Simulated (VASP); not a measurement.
# MgSe (F-43m) in VASP: a series of runs, part 2 of 2

VASP 6.6.1.

### 3 G0W0 quasiparticle levels, PBE

This run uses another cell than the first one, of 25.51 Å³/atom.

POSCAR reads:

```
MgSe
1.0
    0.0000000000      2.9438060713      2.9438060713
    2.9438060713      0.0000000000      2.9438060713
    2.9438060713      2.9438060713      0.0000000000
Mg Se
1 1
Direct
    0.0000000000      0.0000000000      0.0000000000
    0.2500000000      0.2500000000      0.2500000000
```

INCAR.step1 reads:

```
PREC     = Accurate       # precision mode
ENCUT    = 500            # plane-wave cutoff, eV
EDIFF    = 1E-8           # SCF threshold, eV
ISMEAR   = 0              # smearing method
SIGMA    = 0.01           # smearing width, eV
LREAL    = False          # projectors in reciprocal space
LASPH    = True           # aspherical terms in the spheres
NELM     = 80             # most SCF steps
ALGO     = Normal         # electronic algorithm
LWAVE    = True           # write WAVECAR
LCHARG   = False          # write CHGCAR
GGA      = PE             # functional
```

INCAR.step2 reads:

```
PREC     = Accurate       # precision mode
ENCUT    = 500            # plane-wave cutoff, eV
EDIFF    = 1E-8           # SCF threshold, eV
ISMEAR   = 0              # smearing method
SIGMA    = 0.01           # smearing width, eV
LREAL    = False          # projectors in reciprocal space
LASPH    = True           # aspherical terms in the spheres
NELM     = 1              # most SCF steps
ALGO     = Exact          # electronic algorithm
LWAVE    = True           # write WAVECAR
LCHARG   = False          # write CHGCAR
GGA      = PE             # functional
NBANDS   = 216            # bands
LOPTICS  = True           # frequency-dependent dielectric function
ISTART   = 1
```

INCAR.step3 reads:

```
PREC     = Accurate       # precision mode
ENCUT    = 500            # plane-wave cutoff, eV
EDIFF    = 1E-8           # SCF threshold, eV
ISMEAR   = 0              # smearing method
SIGMA    = 0.01           # smearing width, eV
LREAL    = False          # projectors in reciprocal space
LASPH    = True           # aspherical terms in the spheres
ALGO     = EVGW0          # electronic algorithm
LWAVE    = False          # write WAVECAR
LCHARG   = False          # write CHGCAR
GGA      = PE             # functional
NELMGW   = 1            
NBANDS   = 216            # bands
ENCUTGW  = 150.0          # cutoff of the response function
NOMEGA   = 96             # frequency points
PRECFOCK = Fast         
ISTART   = 1            
NBANDSGW = 12           
OMEGAMAX = 20
```

KPOINTS reads:

```
regular mesh
0
Gamma
  4 4 4
```

Potentials or basis: VASP PAW PBE potentials, release 64 (Mg_GW, Se_GW).

Launch:

```console
$ cat potpaw_PBE.64/Mg_GW/POTCAR potpaw_PBE.64/Se_GW/POTCAR > POTCAR
$ cp INCAR.step1 INCAR
$ mpirun -np 1 vasp_std > vasp.out
$ cp INCAR.step2 INCAR
$ mpirun -np 1 vasp_std > vasp.out
$ cp INCAR.step3 INCAR
$ mpirun -np 1 vasp_std > vasp.out
```

OUTCAR:

```text
PREC = Accurate
   ENCUT = 500
   EDIFF = 1E-8
   ISMEAR = 0
   LREAL = False
   LASPH = True
   GGA = PE
   NELMGW = 1
   ENCUTGW = 150.0
   PRECFOCK = Fast
   ISTART = 1

 ion  position               nearest neighbor table
   1  0.000  0.000  0.000-   2 2.55   2 2.55   2 2.55   2 2.55
   2  0.250  0.250  0.250-   1 2.55   1 2.55   1 2.55   1 2.55

  LATTYP: Found a face centered cubic cell.
 ALAT       =     5.8876121426

  Lattice vectors:

 A1 = (   0.0000000000,   2.9438060713,   2.9438060713)
 A2 = (   2.9438060713,   0.0000000000,   2.9438060713)
 A3 = (   2.9438060713,   2.9438060713,   0.0000000000)

Analysis of symmetry for initial positions (statically):
=====================================================================
 Subroutine PRICEL returns:
 Original cell was already a primitive cell.

 Routine SETGRP: Setting up the symmetry group for a
 face centered cubic supercell.

 Subroutine GETGRP returns: Found 24 space group operations
 (whereof 24 operations were pure point group operations)
 out of a pool of 48 trial point group operations.

The static configuration has the point symmetry T_d .

Analysis of symmetry for dynamics (positions and initial velocities):
=====================================================================
 Subroutine PRICEL returns:
 Original cell was already a primitive cell.

 Routine SETGRP: Setting up the symmetry group for a
 face centered cubic supercell.

 Subroutine GETGRP returns: Found 24 space group operations
 (whereof 24 operations were pure point group operations)
 out of a pool of 48 trial point group operations.

The dynamic configuration has the point symmetry T_d .

 Subroutine INISYM returns: Found 24 space group operations
 (whereof 24 operations are pure point group operations),
 and found     1 'primitive' translations

----------------------------------------------------------------------------------------

                                     Primitive cell

  volume of cell :      51.0220

  direct lattice vectors                    reciprocal lattice vectors
     0.000000000  2.943806071  2.943806071    -0.169848145  0.169848145  0.169848145
     2.943806071  0.000000000  2.943806071     0.169848145 -0.169848145  0.169848145
     2.943806071  2.943806071  0.000000000     0.169848145  0.169848145 -0.169848145

  length of vectors
     4.163170471  4.163170471  4.163170471     0.294185616  0.294185616  0.294185616

  position of ions in fractional coordinates (direct lattice)
     0.000000000  0.000000000  0.000000000
     0.250000000  0.250000000  0.250000000

  ion indices of the primitive-cell ions
   primitive index   ion index
                 1           1
                 2           2

----------------------------------------------------------------------------------------

 KPOINTS: regular mesh

Automatic generation of k-mesh.
 Grid dimensions read from file:
 generate k-points for:    4    4    4

 Generating k-lattice:

  Cartesian coordinates                     Fractional coordinates (reciprocal lattice)
    -0.042462036  0.042462036  0.042462036     0.250000000  0.000000000  0.000000000
     0.042462036 -0.042462036  0.042462036     0.000000000  0.250000000  0.000000000
     0.042462036  0.042462036 -0.042462036     0.000000000  0.000000000  0.250000000

  Length of vectors
     0.073546404  0.073546404  0.073546404

  Shift w.r.t. Gamma in fractional coordinates (k-lattice)
     0.000000000  0.000000000  0.000000000

 Subroutine IBZKPT returns following result:
 ===========================================

 Found      8 irreducible k-points:

 Following reciprocal coordinates:
            Coordinates               Weight
  0.000000  0.000000  0.000000      1.000000
  0.250000  0.000000  0.000000      8.000000
  0.500000  0.000000  0.000000      4.000000
  0.250000  0.250000  0.000000      6.000000
  0.500000  0.250000  0.000000     24.000000
 -0.250000  0.250000  0.000000     12.000000
  0.500000  0.500000  0.000000      3.000000
 -0.250000  0.500000  0.250000      6.000000
   k-points           NKPTS =      8   k-points in BZ     NKDIM =     64   number of bands    NBANDS=    216
   number of dos      NEDOS =    301   number of ions     NIONS =      2
   total plane-waves  NPLWV =  27000
   dimension x,y,z NGX =    30 NGY =   30 NGZ =   30
   dimension x,y,z NGXF=    60 NGYF=   60 NGZF=   60
   ions per type =               1   1
   NGX,Y,Z   is equivalent  to a cutoff of  11.98, 11.98, 11.98 a.u.
   NGXF,Y,Z  is equivalent  to a cutoff of  23.96, 23.96, 23.96 a.u.
 SYSTEM =  unknown system
   PREC   = accura    normal or accurate (medium, high low for compatibility)
   ISTART =      1    job   : 0-new  1-cont  2-samecut
   ICHARG =      0    charge: 1-file 2-atom 10-const
   ISPIN  =      1    spin polarized calculation?
   LNONCOLLINEAR =      F non collinear calculations
   LSORBIT =      F    spin-orbit coupling
   LASPH  =      T    aspherical Exc in radial PAW
   ENCUT  =  500.0 eV  36.75 Ry    6.06 a.u.   7.59  7.59  7.59*2*pi/ulx,y,z
   NELM   =     60;   NELMIN=  2; NELMDL=  0     # of ELM steps
   EDIFF  = 0.1E-07   stopping-criterion for ELM
   LREAL  =      F    real-space projection
   EDIFFG = 0.1E-06   stopping-criterion for IOM
   NSW    =      0    number of steps for IOM
   IBRION =     -1    ionic relax: 0-MD 1-quasi-New 2-CG
   NFREE  =      0    steps in history (QN), initial steepest desc. (CG)
   ISIF   =      0    stress and relaxation
   ISYM   =      3    0-nonsym 1-usesym 2-fastsym
   POTIM  = 0.5000    time-step for ionic-motion
   TEBEG  =    0.0;   TEEND  =   0.0 temperature during run
   PSTRESS=    0.0 pullay stress
   NELECT =       8.0000    total number of electrons
   NUPDOWN=      -1.0000    fix difference up-down
   EMIN   =  10.00;   EMAX   =-10.00  energy-range for DOS
   EFERMI =   0.00;   METHOD = LEGACY
   ISMEAR =     0;   SIGMA  =   0.01  broadening in eV -4-tet -1-fermi 0-gaus
   EFERMI_NEDOS =   21; number of points for ismear=-14 and -15
   IALGO  =     38    algorithm
   IMIX   =      4    mixing-type and parameters
     AMIX     =   0.40;   BMIX     =  1.00
     AMIX_MAG =   1.60;   BMIX_MAG =  1.00
  volume/ion in A,a.u.               =      25.51       172.16
  Fermi-wavevector in a.u.,A,eV,Ry     =   0.882780  1.668212 10.603018  0.779300
  Thomas-Fermi vector in A             =   2.003457
   LORBIT       =      0    0 simple, 1 ext, 2 COOP (PROOUT), +10 PAW based schemes
   GGA     = PE    functional components
   LHFCALC =     T    Hartree Fock is set to
   PRECFOCK=fast      Normal, Fast or Accurate (Low or Medium for compatibility)
   ENCUT4O =  -1.0   cutoff for four orbital integrals eV
   NKREDX  =     1    reduce k-point grid by
   NKREDY  =     1    reduce k-point grid by
   NKREDZ  =     1    reduce k-point grid by
   AEXX    =    1.0000 exact exchange contribution
   HFSCREEN=    0.0000 screening length (either q_TF or 0.3 A-1)
   HFSCREENC=   0.0000 screening length for correlation (either q_TF or 0.3 A-1)
   ENCUTFOCK=  -1.0 apply spherical cutoff to Coloumb kernel
   IVDW    =     0    specifies the selected vdW correction
   LEPSILON=     F    determine dielectric tensor
   LRPA    =     F    only Hartree local field effects (RPA)
   LRPAFORCE           =     F    calculate RPA forces
   ENCUTGW             = 150.0    cutoff for response function in eV
   ENCUTGWSOFT         = 120.0    soft cutoff for Coulomb kernel in GW response function in eV
   ENCUTLF             =  -1.0    cutoff for local field effects
   NELMGW              =     1    number of iterations in solving QP/BSE equation
   NELMHF              =     1    number of iterations in the inner HF iteration
   NKREDLFX            =     1    NKREDLFY  =   1   NKREDLFZ  =   1
 non-spin polarized calculation
 Gauss-broadening in eV      SIGMA  =   0.01
  energy-cutoff  :      500.00
  volume of cell :       51.02
 maximum number of plane-waves:      1314
  NGX = 18; NGY = 18; NGZ = 18
   NGX = 15   NGY = 15   NGZ = 15
 maximum number of plane-waves:       222
 NGX is ok and might be reduce to    18

 QP shifts <psi_nk| G(iteration)W_0 |psi_nk>: iteration 1
 for sc-GW calculations column KS-energies equals QP-energies in previous step
 and V_xc(KS)=  KS-energies - (<T + V_ion + V_H > + <T+V_H+V_ion>^1  + <V_x>^1)

 k-point   1 :       0.0000    0.0000    0.0000
  band No.  KS-energies  QP-energies   sigma(KS)   V_xc(KS)     V^pw_x(r,r')   Z            occupation Imag(sigma)

      1     -10.8352     -11.7828     -13.6083     -12.2531     -19.7368       0.6993       2.0000       1.2656
      2       0.8631      -0.2838     -13.3806     -11.8878     -14.8131       0.7683       2.0000       0.0313
      3       0.8631      -0.2838     -13.3806     -11.8878     -14.8131       0.7683       2.0000       0.0313
      4       0.8631      -0.2838     -13.3806     -11.8878     -14.8131       0.7683       2.0000       0.0313
      5       3.6193       4.0316      -7.5481      -8.0656      -4.1820       0.7967       0.0000      -0.0563
      6       8.0402       8.5521      -7.5290      -8.1891      -3.5262       0.7754       0.0000      -0.0784
      7       8.0402       8.5521      -7.5290      -8.1891      -3.5262       0.7754       0.0000      -0.0784
      8       8.0402       8.5521      -7.5290      -8.1891      -3.5262       0.7754       0.0000      -0.0784
      9      11.2151      11.7123      -7.9134      -8.5683      -3.4348       0.7592       0.0000      -0.1370
     10      11.2151      11.7123      -7.9134      -8.5683      -3.4348       0.7592       0.0000      -0.1370
     11      12.7175      12.9435      -6.4458      -6.7470      -1.5581       0.7501       0.0000      -0.2516
     12      13.5178      13.5816      -6.6318      -6.7163      -1.5815       0.7547       0.0000      -0.4282
[... 100 lines left out ...]
      1     -10.0328     -10.7596     -14.0215     -12.9505     -20.0254       0.6786       2.0000       1.0744
      2      -1.6827      -2.9093     -11.9155     -10.2506     -14.0458       0.7367       2.0000       0.0648
      3      -1.0944      -2.3737     -12.1023     -10.3905     -14.0271       0.7474       2.0000       0.0537
      4      -0.5924      -1.8241     -12.1397     -10.5119     -13.8580       0.7566       2.0000       0.0436
      5       6.0776       6.3101      -7.5183      -7.8145      -3.9026       0.7850       0.0000      -0.0669
      6       8.1630       8.8232      -8.6006      -9.4654      -4.4948       0.7635       0.0000      -0.0852
      7       8.4954       8.9231      -7.1579      -7.7159      -2.8892       0.7666       0.0000      -0.0973
      8       8.6136       8.9466      -7.6461      -8.0745      -3.6684       0.7772       0.0000      -0.0820
      9      12.5870      12.9477      -7.9837      -8.4854      -2.6555       0.7189       0.0000      -0.3163
     10      13.8840      14.1066      -7.8855      -8.1877      -2.5890       0.7367       0.0000      -0.4123
     11      14.5310      15.1098      -9.1506      -9.9273      -3.8713       0.7453       0.0000      -0.3828
     12      15.2789      15.8676      -8.5909      -9.3479      -3.2949       0.7778       0.0000      -0.5137
```

Wall time 4.4 min (1 thread of AMD EPYC 7R13 (Zen 3), shared host); peak memory 0.57 GiB.

Results:

```yaml
Quasiparticle_gap: 4.32 eV
Least_direct_quasiparticle_gap: 4.32 eV
Band_gap_of_the_starting_levels_on_the_mesh: 2.76 eV
Least_direct_gap_of_the_starting_levels_on_the_mesh: 2.76 eV
```

Caveat: the k points lie up to 0.46 Å⁻¹ apart; bands, screening cutoff and mesh are small and nothing is extrapolated, so the quasiparticle values aren't converged; the structure was generated, so it needn't be the stable form of MgSe.
